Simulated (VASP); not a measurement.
# Tb2GeO in VASP: further runs

The runs below take Tb2GeO through single point, relaxation of cell and atoms, with PBE.

Everything below comes from runs of VASP 6.6.1. Logs are shortened: lines on timing, memory, paths and dates and some standing lists are left out, and cuts for length are marked.

## 1. The cell of the first run

It takes space group P4/mmm (No. 123, tetragonal). The conventional cell has a = 4.998 Å, b = 4.998 Å, c = 4.814 Å, α = 90.00°, β = 90.00°, γ = 90.00°. Tb (site symmetry 4/mmm) has 2 Ge at 2.41 Å within 3.2 Å. Tb (site symmetry 4/mmm) has 2 O at 2.41 Å within 3.2 Å. Within 3.2 Å of Ge (site symmetry 4/mmm) lie 2 Tb at 2.41 Å. O (site symmetry 4/mmm) has 2 Tb at 2.41 Å within 3.2 Å.

The cell was built from a structure type or drawn by symmetry, and may not be a known phase.

## 2. Single point, PBE

Contents of INCAR:

```
ALGO     = Normal         # electronic algorithm
EDIFF    = 1E-6           # SCF threshold, eV
ENCUT    = 600            # plane-wave cutoff, eV
GGA      = PE             # functional
GGA_COMPAT= F            
ISIF     = 2              # what is computed and relaxed
ISMEAR   = 0              # smearing method
LASPH    = T              # aspherical terms in the spheres
LCHARG   = F              # write CHGCAR
LMAXMIX  = 6              # l up to which the mixer works
LREAL    = F              # projectors in reciprocal space
LWAVE    = F              # write WAVECAR
NBANDS   = 27             # bands
NELM     = 200            # most SCF steps
PREC     = Accurate       # precision mode
SIGMA    = 0.15           # smearing width, eV
```

Contents of KPOINTS:

```
k-points
0
Gamma
  4 4 2
```

Contents of POSCAR:

```
Tb2GeO
1.0
    4.9980969130      0.0000000000      0.0000000000
    0.0000000000      4.9980969130      0.0000000000
    0.0000000000      0.0000000000      4.8141767202
Tb Ge O
2 1 1
Direct
    0.5000000000      0.5000000000      0.0000000000
    0.0000000000      0.0000000000      0.0000000000
    0.5000000000      0.5000000000      0.5000000000
    0.0000000000      0.0000000000      0.5000000000
```

Potentials or basis: VASP PAW PBE potentials, release 64 (Tb_3, Ge_d, O), 4f in core.

The run is started by

```console
> cat potpaw_PBE.64/Tb_3/POTCAR potpaw_PBE.64/Ge_d/POTCAR potpaw_PBE.64/O/POTCAR > POTCAR
> mpirun -np 1 vasp_std > vasp.out
```

OUTCAR:

```text
EDIFF = 1E-6
   ENCUT = 600
   GGA = PE
   ISIF = 2
   ISMEAR = 0
   LASPH = T
   LREAL = F
   NELM = 200
   PREC = Accurate

 ion  position               nearest neighbor table
   1  0.500  0.500  0.000-   3 2.41   3 2.41   2 3.53   2 3.53   2 3.53   2 3.53
   2  0.000  0.000  0.000-   4 2.41   4 2.41   1 3.53   1 3.53   1 3.53   1 3.53
   3  0.500  0.500  0.500-   1 2.41   1 2.41
   4  0.000  0.000  0.500-   2 2.41   2 2.41

  LATTYP: Found a simple tetragonal cell.
 ALAT       =     4.9980969130
 C/A-ratio  =     0.9632019555

  Lattice vectors:

 A1 = (   4.9980969130,   0.0000000000,   0.0000000000)
 A2 = (   0.0000000000,   4.9980969130,   0.0000000000)
 A3 = (   0.0000000000,   0.0000000000,   4.8141767202)

Analysis of symmetry for initial positions (statically):
=====================================================================
 Subroutine PRICEL returns:
 Original cell was already a primitive cell.

 Routine SETGRP: Setting up the symmetry group for a
 simple tetragonal supercell.

 Subroutine GETGRP returns: Found 16 space group operations
 (whereof 16 operations were pure point group operations)
 out of a pool of 16 trial point group operations.

The static configuration has the point symmetry D_4h.

Analysis of symmetry for dynamics (positions and initial velocities):
=====================================================================
 Subroutine PRICEL returns:
 Original cell was already a primitive cell.

 Routine SETGRP: Setting up the symmetry group for a
 simple tetragonal supercell.

 Subroutine GETGRP returns: Found 16 space group operations
 (whereof 16 operations were pure point group operations)
 out of a pool of 16 trial point group operations.

The dynamic configuration has the point symmetry D_4h.

 Subroutine INISYM returns: Found 16 space group operations
 (whereof 16 operations are pure point group operations),
 and found     1 'primitive' translations

----------------------------------------------------------------------------------------

                                     Primitive cell

  volume of cell :     120.2628

  direct lattice vectors                    reciprocal lattice vectors
     4.998096913  0.000000000  0.000000000     0.200076152  0.000000000  0.000000000
     0.000000000  4.998096913  0.000000000     0.000000000  0.200076152  0.000000000
     0.000000000  0.000000000  4.814176720     0.000000000  0.000000000  0.207719836

  length of vectors
     4.998096913  4.998096913  4.814176720     0.200076152  0.200076152  0.207719836

  position of ions in fractional coordinates (direct lattice)
     0.500000000  0.500000000  0.000000000
     0.000000000  0.000000000  0.000000000
     0.500000000  0.500000000  0.500000000
     0.000000000  0.000000000  0.500000000

  ion indices of the primitive-cell ions
   primitive index   ion index
                 1           1
                 2           2
                 3           3
                 4           4

----------------------------------------------------------------------------------------

 KPOINTS: k-points

Automatic generation of k-mesh.
 Grid dimensions read from file:
 generate k-points for:    4    4    2

 Generating k-lattice:

  Cartesian coordinates                     Fractional coordinates (reciprocal lattice)
     0.050019038  0.000000000  0.000000000     0.250000000  0.000000000  0.000000000
     0.000000000  0.050019038  0.000000000     0.000000000  0.250000000  0.000000000
     0.000000000  0.000000000  0.103859918     0.000000000  0.000000000  0.500000000

  Length of vectors
     0.050019038  0.050019038  0.103859918

  Shift w.r.t. Gamma in fractional coordinates (k-lattice)
     0.000000000  0.000000000  0.000000000

 Subroutine IBZKPT returns following result:
 ===========================================

 Found     12 irreducible k-points:

 Following reciprocal coordinates:
            Coordinates               Weight
  0.000000  0.000000  0.000000      1.000000
  0.250000  0.000000  0.000000      4.000000
  0.500000  0.000000  0.000000      2.000000
  0.250000  0.250000  0.000000      4.000000
  0.500000  0.250000  0.000000      4.000000
  0.500000  0.500000  0.000000      1.000000
  0.000000  0.000000  0.500000      1.000000
  0.250000  0.000000  0.500000      4.000000
  0.500000  0.000000  0.500000      2.000000
  0.250000  0.250000  0.500000      4.000000
  0.500000  0.250000  0.500000      4.000000
  0.500000  0.500000  0.500000      1.000000
   k-points           NKPTS =     12   k-points in BZ     NKDIM =     12   number of bands    NBANDS=     27
   number of dos      NEDOS =    301   number of ions     NIONS =      4
   total plane-waves  NPLWV =  64000
   dimension x,y,z NGX =    40 NGY =   40 NGZ =   40
   dimension x,y,z NGXF=    80 NGYF=   80 NGZF=   80
   ions per type =               2   1   1
   NGX,Y,Z   is equivalent  to a cutoff of  13.30, 13.30, 13.81 a.u.
   NGXF,Y,Z  is equivalent  to a cutoff of  26.61, 26.61, 27.63 a.u.
 SYSTEM =  unknown system
   PREC   = accura    normal or accurate (medium, high low for compatibility)
   ISTART =      0    job   : 0-new  1-cont  2-samecut
   ICHARG =      2    charge: 1-file 2-atom 10-const
   ISPIN  =      1    spin polarized calculation?
   LNONCOLLINEAR =      F non collinear calculations
   LSORBIT =      F    spin-orbit coupling
   LASPH  =      T    aspherical Exc in radial PAW
   ENCUT  =  600.0 eV  44.10 Ry    6.64 a.u.   9.98  9.98  9.62*2*pi/ulx,y,z
   NELM   =    200;   NELMIN=  2; NELMDL= -5     # of ELM steps
   EDIFF  = 0.1E-05   stopping-criterion for ELM
   LREAL  =      F    real-space projection
   EDIFFG = 0.1E-04   stopping-criterion for IOM
   NSW    =      0    number of steps for IOM
   IBRION =     -1    ionic relax: 0-MD 1-quasi-New 2-CG
   NFREE  =      0    steps in history (QN), initial steepest desc. (CG)
   ISIF   =      2    stress and relaxation
   ISYM   =      2    0-nonsym 1-usesym 2-fastsym
   POTIM  = 0.5000    time-step for ionic-motion
   TEBEG  =    0.0;   TEEND  =   0.0 temperature during run
   PSTRESS=    0.0 pullay stress
   NELECT =      38.0000    total number of electrons
   NUPDOWN=      -1.0000    fix difference up-down
   EMIN   =  10.00;   EMAX   =-10.00  energy-range for DOS
   EFERMI =   0.00;   METHOD = LEGACY
   ISMEAR =     0;   SIGMA  =   0.15  broadening in eV -4-tet -1-fermi 0-gaus
   EFERMI_NEDOS =   21; number of points for ismear=-14 and -15
   IALGO  =     38    algorithm
   IMIX   =      4    mixing-type and parameters
     AMIX     =   0.40;   BMIX     =  1.00
     AMIX_MAG =   1.60;   BMIX_MAG =  1.00
  volume/ion in A,a.u.               =      30.07       202.89
  Fermi-wavevector in a.u.,A,eV,Ry     =   1.115045  2.107129 16.916456  1.243324
  Thomas-Fermi vector in A             =   2.251645
   LORBIT       =      0    0 simple, 1 ext, 2 COOP (PROOUT), +10 PAW based schemes
   GGA     = PE    functional components
   LHFCALC =     F    Hartree Fock is set to
   AEXX    =    0.0000 exact exchange contribution
   IVDW    =     0    specifies the selected vdW correction
   LEPSILON=     F    determine dielectric tensor
   LRPA    =     F    only Hartree local field effects (RPA)
 non-spin polarized calculation
 Gauss-broadening in eV      SIGMA  =   0.15
  energy-cutoff  :      600.00
  volume of cell :      120.26
 maximum number of plane-waves:      4032
 NGX is ok and might be reduce to    40
   NGX = 19   NGY = 19   NGZ = 19

 number of electron      37.9999983 magnetization

 Free energy of the ion-electron system (eV)
  ---------------------------------------------------
  ext. energy  EPLUGINS =         0.00000000
  ---------------------------------------------------
  free energy    TOTEN  =       -17.77675209 eV

  energy without entropy =      -17.71053542  energy(sigma->0) =      -17.74364376

 E-fermi :   1.5565     XC(G=0):  -8.7587

 val. band max:        1.5335485271   @ k =   0.5000   0.0000   0.5000
 cond. band min:       1.5785282856   @ k =   0.5000   0.2500   0.0000
 fundamental gap:      0.0449797585
 Fermi energy:         1.5564947953

 k-point     1 :       0.0000    0.0000    0.0000
  band No.  band energies     occupation
      1     -22.9813      2.00000
      2     -22.9047      2.00000
      3     -22.9047      2.00000
      4     -22.8139      2.00000
      5     -22.8123      2.00000
      6     -21.4812      2.00000
[... 19 lines left out ...]
     26       5.4719      0.00000
     27       6.6800      0.00000

 k-point     2 :       0.2500    0.0000    0.0000
  band No.  band energies     occupation
      1     -22.9812      2.00000
      2     -22.9047      2.00000
      3     -22.9047      2.00000
      4     -22.8138      2.00000
      5     -22.8124      2.00000
      6     -21.4609      2.00000
[... 19 lines left out ...]
     26       5.3561      0.00000
     27       5.5894      0.00000

 k-point     3 :       0.5000    0.0000    0.0000
  band No.  band energies     occupation
      1     -22.9812      2.00000
      2     -22.9048      2.00000
      3     -22.9047      2.00000
      4     -22.8137      2.00000
      5     -22.8124      2.00000
      6     -21.4381      2.00000
[... 19 lines left out ...]
     26       4.1456      0.00000
     27       4.2162      0.00000

 k-point     4 :       0.2500    0.2500    0.0000
  band No.  band energies     occupation
      1     -22.9812      2.00000
      2     -22.9047      2.00000
      3     -22.9047      2.00000
      4     -22.8137      2.00000
      5     -22.8124      2.00000
      6     -21.4975      2.00000
[... 19 lines left out ...]
     26       5.0407      0.00000
     27       5.3448      0.00000
[... 156 lines left out ...]
      4     -22.8137      2.00000
      5     -22.8124      2.00000
      6     -21.4901      2.00000
[... 19 lines left out ...]
     26       5.9057      0.00000
     27       5.9227      0.00000

 k-point    11 :       0.5000    0.2500    0.5000
  band No.  band energies     occupation
      1     -23.3519      2.00000
      2     -22.9287      2.00000
      3     -22.9286      2.00000
      4     -22.8136      2.00000
      5     -22.8124      2.00000
      6     -21.4731      2.00000
[... 19 lines left out ...]
     26       5.5921      0.00000
     27       5.7710      0.00000

 k-point    12 :       0.5000    0.5000    0.5000
  band No.  band energies     occupation
      1     -23.3518      2.00000
      2     -22.9290      2.00000
      3     -22.9290      2.00000
      4     -22.8135      2.00000
      5     -22.8125      2.00000
      6     -21.5062      2.00000
[... 19 lines left out ...]
     26       5.9374      0.00000
     27       5.9374      0.00000

------------------------ aborting loop because EDIFF is reached ----------------------------------------

  FORCE on cell =-STRESS in cart. coord.  units (eV):
  Direction    XX          YY          ZZ          XY          YZ          ZX
  --------------------------------------------------------------------------------------
  -------------------------------------------------------------------------------------
  Total        0.2827175      0.2827175      0.9447460      0.0000000     -0.0000000     -0.0000000
  in kB        3.7664477      3.7664477     12.5861898      0.0000000     -0.0000000     -0.0000000
  external PRESSURE =       6.7063617 kB  Pullay stress =       0.0000000 kB

 VOLUME and BASIS-vectors are now :
 -----------------------------------------------------------------------------
  energy-cutoff  :      600.00
  volume of cell :      120.26
      direct lattice vectors                 reciprocal lattice vectors
     4.998096913  0.000000000  0.000000000     0.200076152  0.000000000  0.000000000
     0.000000000  4.998096913  0.000000000     0.000000000  0.200076152  0.000000000
     0.000000000  0.000000000  4.814176720     0.000000000  0.000000000  0.207719836

 POSITION                                       TOTAL-FORCE (eV/Angst)
 -----------------------------------------------------------------------------------
      2.49905      2.49905      0.00000         0.000000      0.000000      0.000000
      0.00000      0.00000      0.00000         0.000000      0.000000      0.000000
      2.49905      2.49905      2.40709         0.000000      0.000000      0.000000
      0.00000      0.00000      2.40709         0.000000      0.000000      0.000000
 -----------------------------------------------------------------------------------
    total drift:                               -0.000000      0.000000     -0.000000

  FREE ENERGIE OF THE ION-ELECTRON SYSTEM (eV)
  ---------------------------------------------------
  free  energy   TOTEN  =       -17.7767520944 eV

  energy  without entropy=      -17.7105354171  energy(sigma->0) =      -17.74364376
```

Run time: 30 s. Hardware: 1 thread of AMD EPYC 9R45 (Zen 5), shared host; peak memory 0.23 GiB.

What came out:

```yaml
Free_energy: -17.7768 eV
Pressure: 0.7 GPa
Band_gap_on_the_k_mesh: zero (bands 19 and 20 overlap by 1.14 eV)
```

Caveat: the k points lie up to 0.65 Å⁻¹ apart, too coarse for converged energies and pressures of a metal; spin-orbit coupling is left out, which moves the levels of the heavy elements; the 4f electrons are frozen in the core, so they carry no moment and show no levels; the run has no spin polarisation. With open d or f shells a metallic result of PBE can be an artefact of self-interaction; +U or a hybrid may open a gap.

## 3. Relaxation of cell and atoms, PBE

This run uses another cell than the first one, of 17.86 Å³/atom.

Contents of INCAR:

```
PREC = Accurate ; ENCUT = 600
EDIFF = 1E-7 ; ISMEAR = 0
SIGMA = 0.15 ; LREAL = False
LASPH = True ; NELM = 200
ALGO = Normal ; ISIF = 3
LWAVE = False ; LCHARG = False
GGA = PE ; IBRION = 2
NSW = 36 ; EDIFFG = -0.08
GGA_COMPAT = False ; NELMIN = 4
LMAXMIX = 6
```

Contents of KPOINTS:

```
Automatic mesh
0
Gamma
  3 3 4
```

Contents of POSCAR:

```
Tb2GeO
1.0
    4.6575304900      0.0000000000      0.0000000000
    0.0000000000      4.6575304900      0.0000000000
    0.0000000000      0.0000000000      3.2935367300
Tb Ge O
2 1 1
Direct
    0.0000000000      0.5000000000      0.5000000000
    0.5000000000      0.0000000000      0.5000000000
    0.0000000000      0.0000000000      0.0000000000
    0.5000000000      0.5000000000      0.0000000000
```

Potentials or basis: VASP PAW PBE potentials, release 64 (Tb_3, Ge_d, O), 4f in core.

The run is started by

```console
> cat potpaw_PBE.64/Tb_3/POTCAR potpaw_PBE.64/Ge_d/POTCAR potpaw_PBE.64/O/POTCAR > POTCAR
> mpirun -np 1 vasp_std > vasp.out
```

Wall time 54 s (1 thread of AMD EPYC 9R45 (Zen 5), shared host); peak memory 0.19 GiB.

The run converged. Its results:

* Free energy: -23.1529 eV
* Relaxed volume: 19.16 Å³/atom
* Relaxed cell: a = 4.891 Å, b = 4.891 Å, c = 3.204 Å, α = 90.00°, β = 90.00°, γ = 90.00°
* Space group after relaxing (to 0.1 Å): P4/mmm (No. 123)
* Energy gained by relaxing: 75.3 meV/atom
* Ionic steps: 4
* Pressure after relaxing: 0.1 GPa
* Band gap on the k mesh: zero (bands 19 and 20 overlap by 0.11 eV)

Stress tensor (GPa, compression positive):
```
-0.16  0.00  0.00
 0.00 -0.16  0.00
 0.00  0.00  0.65
```

Step by step:
```csv
step,energy change (eV),largest force (eV/Å),pressure (GPa),volume (Å³)
1,0.0000,0.0000,7.76,71.45
2,-0.2489,0.0000,-3.81,80.57
3,-0.2932,0.0000,-1.17,77.88
4,-0.3013,0.0000,0.11,76.66
```

Final structure:
```
CELL_PARAMETERS angstrom
4.89116 0.00000 0.00000
0.00000 4.89116 0.00000
0.00000 0.00000 3.20425
ATOMIC_POSITIONS crystal
Tb 0.00000 0.50000 0.50000
Tb 0.50000 0.00000 0.50000
Ge 0.00000 0.00000 0.00000
O 0.50000 0.50000 0.00000
```

Levels at points of the mesh, in eV from the Fermi level:
```csv
k point,band 17,band 18,band 19,band 20,band 21,band 22
"(0.00, 0.00, 0.00)",-0.75,-0.67,-0.41,0.32,0.32,0.73
"(0.00, 0.00, 0.50)",-4.05,-1.38,-1.38,0.50,3.85,3.98
```

Caveat: the k points lie up to 0.49 Å⁻¹ apart in the final cell; spin-orbit coupling is left out, which moves the levels of the heavy elements; the 4f electrons are frozen in the core, so they carry no moment and show no levels; the run has no spin polarisation. With open d or f shells a metallic result of PBE can be an artefact of self-interaction; +U or a hybrid may open a gap.

## 4. Single point, PBE

This run uses another cell than the first one, of 21.43 Å³/atom.

Contents of INCAR:

```
PREC = Accurate
ENCUT = 600
EDIFF = 1E-6
ISMEAR = 0
SIGMA = 0.1
LREAL = False
LASPH = True
NELM = 200
ALGO = Normal
ISIF = 2
LWAVE = False
LCHARG = False
GGA = PE
NBANDS = 27
GGA_COMPAT = False
LMAXMIX = 6
```

Contents of KPOINTS:

```
Automatic mesh
0
Gamma
  4 4 4
```

Contents of POSCAR:

```
Tb2GeO
1.0
    4.6670354706      0.0000000000      0.0000000000
    0.0000000000      4.6670354706      0.0000000000
    0.0000000000      0.0000000000      3.9347237570
Tb Ge O
2 1 1
Direct
    0.5000000000      0.0000000000      0.5000000000
    0.0000000000      0.5000000000      0.5000000000
    0.5000000000      0.5000000000      0.0000000000
    0.0000000000      0.0000000000      0.5000000000
```

The run is started by

```console
> cat potpaw_PBE.64/Tb_3/POTCAR potpaw_PBE.64/Ge_d/POTCAR potpaw_PBE.64/O/POTCAR > POTCAR
> mpirun -np 1 vasp_std > vasp.out
```

Run time: 30 s. Hardware: 1 thread of AMD EPYC 9R45 (Zen 5), shared host; peak memory 0.21 GiB.

It converged, with:

- Free energy: -25.7942 eV
- Pressure: 0.5 GPa
- Band gap on the k mesh: zero (bands 19 and 20 overlap by 0.66 eV)

Stress tensor (GPa, compression positive):
```
 0.99  0.00  0.00
 0.00  0.99  0.00
 0.00  0.00 -0.60
```

Levels at points of the mesh, in eV from the Fermi level:
```tsv
k point	band 16	band 17	band 18	band 19	band 20	band 21	band 22	band 23
(0.00, 0.00, 0.00)	-2.70	-0.70	-0.23	0.58	0.58	1.07	1.69	2.06
(0.50, 0.00, 0.00)	-3.04	-2.70	-0.19	-0.12	0.54	2.32	2.87	3.12
(0.50, 0.50, 0.00)	-3.38	-2.50	-2.50	-1.16	1.44	1.44	3.37	4.31
(0.00, 0.00, 0.50)	-2.85	-2.85	-1.79	-1.79	0.08	3.41	3.41	4.44
(0.50, 0.00, 0.50)	-3.16	-2.70	-1.27	-0.06	1.77	2.09	2.33	3.63
(0.50, 0.50, 0.50)	-4.22	-1.08	-0.24	-0.24	0.91	0.91	2.51	3.93
```

Caveat: the k points lie up to 0.40 Å⁻¹ apart, too coarse for converged energies and pressures of a metal; spin-orbit coupling is left out, which moves the levels of the heavy elements; the 4f electrons are frozen in the core, so they carry no moment and show no levels; the run has no spin polarisation. Spin polarisation is off, so any magnetic state and its effect on volume and gap are missing.

(Continued in part 2 of 2.)
